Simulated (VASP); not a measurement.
## AlP: single point with r2SCAN

AlP:

```xyz
2
Lattice="0.0000 2.7790 2.7790 2.7790 0.0000 2.7790 2.7790 2.7790 0.0000" Properties=species:S:1:pos:R:3 pbc="T T T"
P     4.1684    4.1684    4.1684
Al    0.0000    0.0000    0.0000
```

```
Program                : VASP 6.6.1
Task                   : single point
Functional             : r2SCAN
Potentials or basis    : VASP PAW PBE potentials, release 64 (P, Al)
Cutoff                 : 550 eV
k mesh                 : 8 × 8 × 8
Occupations            : fermi-dirac, width 0.05 eV
Spin                   : no spin polarisation
Dipole correction      : no
Further INCAR settings : ALGO = Normal; EDIFF = 1e-06; NBANDS = 11
```

```
Pressure               : -3.8 GPa
Band gap on the k mesh : 2.00 eV (least direct gap 3.52 eV)
```

Levels at points of the mesh, in eV from the valence-band top:
```
           k point  band 1  band 2  band 3  band 4  band 5  band 6  band 7  band 8  band 9
(0.00, 0.00, 0.00)  -11.68    0.00    0.00    0.00    3.52    4.89    4.89    4.89    9.25
(0.50, 0.00, 0.00)  -10.07   -5.44   -0.76   -0.76    3.11    5.20    5.20    8.77   11.99
(0.50, 0.50, 0.00)   -9.43   -5.25   -2.07   -2.07    2.00    2.85   11.51   11.51   12.44
```

Wall time 85 s on 1 thread of Intel Xeon 8259CL (shared host), peak memory 0.17 GiB.

Caveat: the cell stands under tension; the PAW data sets were made with another functional, which shifts forces and pressure a little. A k mesh can miss the band edges.
